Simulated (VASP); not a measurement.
The system is TePt.

```
CELL_PARAMETERS angstrom
3.95488 0.00000 0.00000
-1.97744 3.42502 0.00000
0.00000 0.00000 3.85976
ATOMIC_POSITIONS crystal
Pt 0.00000 0.00000 0.00000
Te 0.66667 0.33333 0.50000
```

Base run:

| Quantity | Value |
| --- | --- |
| Program | VASP 6.6.1 |
| Functional | LDA |
| Potentials or basis | VASP PAW LDA potentials, release 64 (Pt, Te) |
| Cutoff | 500 eV |
| k mesh | 6 × 6 × 5 |
| Occupations | gaussian, width 0.05 eV |
| Spin | collinear spin |
| Starting moments | [2.0, 0.0] μB |
| Hubbard terms | Pt d U = 7.0 eV |

Its results: pressure -19.2 GPa.

**Question.** The run is repeated on the same cell with these changes: moments at the start from [2.0, 0.0] to [1.0, 0.0]; fixed moment from none to 1 μB. What comes out?

**Answer.** Pressure -17.6 GPa; site moments Pt +0.53; Te +0.29 μB.

Caveats: the U is typed as a test and isn't derived for this compound; the stress differs along the axes, from -24 to -17 GPa (at least some runs); the stress differs along the axes, from -22 to -16 GPa (at least some runs); the total moment is fixed, so each spin has its own Fermi level and the state may be an excited one (at least some runs).

Cost: of two timed runs behind this (LDA+U single point; inputs of 2 atoms), the shorter took 36 s of wall time and the longer 58 s, on one MPI rank of Intel Xeon 8481C. Launch command: `mpirun -np 1 vasp_std > vasp.out`. The hosts were shared, so the times are rough.
